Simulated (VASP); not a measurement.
# Ni (Pm-3m) in VASP: a series of runs, part 2 of 2

VASP 6.6.1. The steps go on from the part before.

## (4) Single point, PBE

This run uses another cell than the first one, of 13.07 Å³/atom.

Contents of INCAR:

```
SYSTEM = Ni
PREC = Accurate ; ENCUT = 520
EDIFF = 1E-6 ; ISMEAR = -1
SIGMA = 0.06122561905347299 ; LREAL = .False.
LASPH = .True. ; NELM = 80
ALGO = Normal ; ISIF = 2
LWAVE = .False. ; LCHARG = .False.
GGA = PE ; NBANDS = 11
```

Contents of KPOINTS:

```
Automatic mesh
0
Gamma
  46 46 46
  0 0 0
```

Contents of POSCAR:

```
Ni
1.0
    2.3554189118      0.0000000000      0.0000000000
    0.0000000000      2.3554189118      0.0000000000
    0.0000000000      0.0000000000      2.3554189118
Ni
1
Direct
    0.0000000000      0.0000000000      0.0000000000
```

Potentials or basis: VASP PAW PBE potentials, release 64 (Ni).

Started as:

```
> cat potpaw_PBE.64/Ni/POTCAR > POTCAR
> mpirun -np 1 vasp_std > vasp.out
```

OUTCAR:

```text
SYSTEM = Ni
   PREC = Accurate
   ENCUT = 520
   EDIFF = 1E-6
   ISMEAR = -1
   LREAL = .False.
   LASPH = .True.
   NELM = 80
   ISIF = 2
   GGA = PE

 ion  position               nearest neighbor table
   1  0.000  0.000  0.000-

  LATTYP: Found a simple cubic cell.
 ALAT       =     2.3554189118

  Lattice vectors:

 A1 = (   2.3554189118,   0.0000000000,   0.0000000000)
 A2 = (   0.0000000000,   2.3554189118,   0.0000000000)
 A3 = (   0.0000000000,   0.0000000000,   2.3554189118)

Analysis of symmetry for initial positions (statically):
=====================================================================
 Subroutine PRICEL returns:
 Original cell was already a primitive cell.

 Routine SETGRP: Setting up the symmetry group for a
 simple cubic supercell.

 Subroutine GETGRP returns: Found 48 space group operations
 (whereof 48 operations were pure point group operations)
 out of a pool of 48 trial point group operations.

The static configuration has the point symmetry O_h .

Analysis of symmetry for dynamics (positions and initial velocities):
[... 164 lines left out ...]
 k-point     1 :       0.0000    0.0000    0.0000
  band No.  band energies     occupation
      1      -0.7258      2.00000
      2       3.8328      2.00000
      3       3.8328      2.00000
      4       6.9880      0.54978
      5       6.9880      0.54978
      6       6.9880      0.54978
      7      26.0360      0.00000
      8      26.0360      0.00000
      9      26.0360      0.00000
     10      29.7635      0.00000
     11      29.7635      0.00000
[... 309 lines left out ...]
 k-point    24 :       0.5000    0.0000    0.0000
  band No.  band energies     occupation
      1       3.3736      2.00000
      2       4.2446      2.00000
      3       5.9975      2.00000
      4       5.9975      2.00000
      5       6.0871      2.00000
      6       7.0749      0.16803
      7      10.6183      0.00000
      8      31.1256      0.00000
      9      33.1227      0.00000
     10      33.1227      0.00000
     11      33.1370      0.00000

 [... further k-points ...]

------------------------ aborting loop because EDIFF is reached ----------------------------------------

  FORCE on cell =-STRESS in cart. coord.  units (eV):
  Direction    XX          YY          ZZ          XY          YZ          ZX
  --------------------------------------------------------------------------------------
  -------------------------------------------------------------------------------------
  Total       -0.4277854     -0.4277854     -0.4277854      0.0000000     -0.0000000      0.0000000
  in kB      -52.4483740    -52.4483740    -52.4483740      0.0000000     -0.0000000      0.0000000
  external PRESSURE =     -52.4483740 kB  Pullay stress =       0.0000000 kB

 VOLUME and BASIS-vectors are now :
 -----------------------------------------------------------------------------
  energy-cutoff  :      520.00
  volume of cell :       13.07
      direct lattice vectors                 reciprocal lattice vectors
     2.355418912  0.000000000  0.000000000     0.424552930  0.000000000  0.000000000
     0.000000000  2.355418912  0.000000000     0.000000000  0.424552930  0.000000000
     0.000000000  0.000000000  2.355418912     0.000000000  0.000000000  0.424552930

 POSITION                                       TOTAL-FORCE (eV/Angst)
 -----------------------------------------------------------------------------------
      0.00000      0.00000      0.00000         0.000000      0.000000      0.000000
 -----------------------------------------------------------------------------------
    total drift:                                0.000000      0.000000      0.000000

  FREE ENERGIE OF THE ION-ELECTRON SYSTEM (eV)
  ---------------------------------------------------
  free  energy   TOTEN  =        -4.7636817416 eV

  energy  without entropy=       -4.7306209492  energy(sigma->0) =       -4.74715135
```

OSZICAR:

```text
N       E                     dE             d eps       ncg     rms          rms(c)
DAV:   1     0.304390023576E+02    0.30439E+02   -0.49515E+03 58506   0.118E+03
DAV:   2    -0.452950111579E+01   -0.34969E+02   -0.33256E+02 59072   0.167E+02
DAV:   3    -0.554762674504E+01   -0.10181E+01   -0.10026E+01 65460   0.335E+01
DAV:   4    -0.555677909602E+01   -0.91524E-02   -0.91489E-02 63930   0.289E+00
DAV:   5    -0.555698179308E+01   -0.20270E-03   -0.20269E-03 64930   0.416E-01    0.799E+00
DAV:   6    -0.521238886610E+01    0.34459E+00   -0.13731E+01 66158   0.509E+01    0.652E+00
DAV:   7    -0.477478425165E+01    0.43760E+00   -0.31704E+00 65840   0.226E+01    0.128E+00
DAV:   8    -0.476505797755E+01    0.97263E-02   -0.11488E-02 78222   0.891E-01    0.413E-01
DAV:   9    -0.476366888534E+01    0.13891E-02   -0.32870E-03 78940   0.441E-01    0.710E-02
DAV:  10    -0.476368119121E+01   -0.12306E-04   -0.47869E-05 60050   0.837E-02    0.143E-02
DAV:  11    -0.476368174164E+01   -0.55044E-06   -0.15870E-06 44332   0.106E-02
   1 F= -.47636817E+01 E0= -.47471513E+01  d E =-.330608E-01
```

Run time: 3.1 min. Hardware: 1 thread of Intel Xeon Platinum 8259CL at 2.50GHz (Skylake/Cascade Lake), shared host; peak memory 0.45 GiB.

What came out:

```
Free energy            : -4.7637 eV
Pressure               : -5.2 GPa
Band gap on the k mesh : zero (bands 5 and 6 overlap by 1.20 eV)
```

Caveat: the cell stands under tension; the run has no spin polarisation. Spin polarisation is off, so any magnetic state and its effect on volume and gap are missing.

## (5) Summary

```tsv
cell	gap on the mesh (eV)	pressure (GPa)
a = 2.325 Å, 1 atom	none	-0.1
a = 2.340 Å, 1 atom	none	-2.9
a = 2.355 Å, 1 atom	none	-5.2
```

Alike in all rows: task single point; level PBE; potentials or basis VASP PAW PBE potentials, release 64 (Ni); no spin polarisation; k mesh 46 × 46 × 46; cutoff (eV) 520; smearing fermi-dirac 0.0612256 eV.

Caveats: the run has no spin polarisation; the cell stands under tension (at least some runs).

Absolute energies hang on the potentials; compare differences alone.
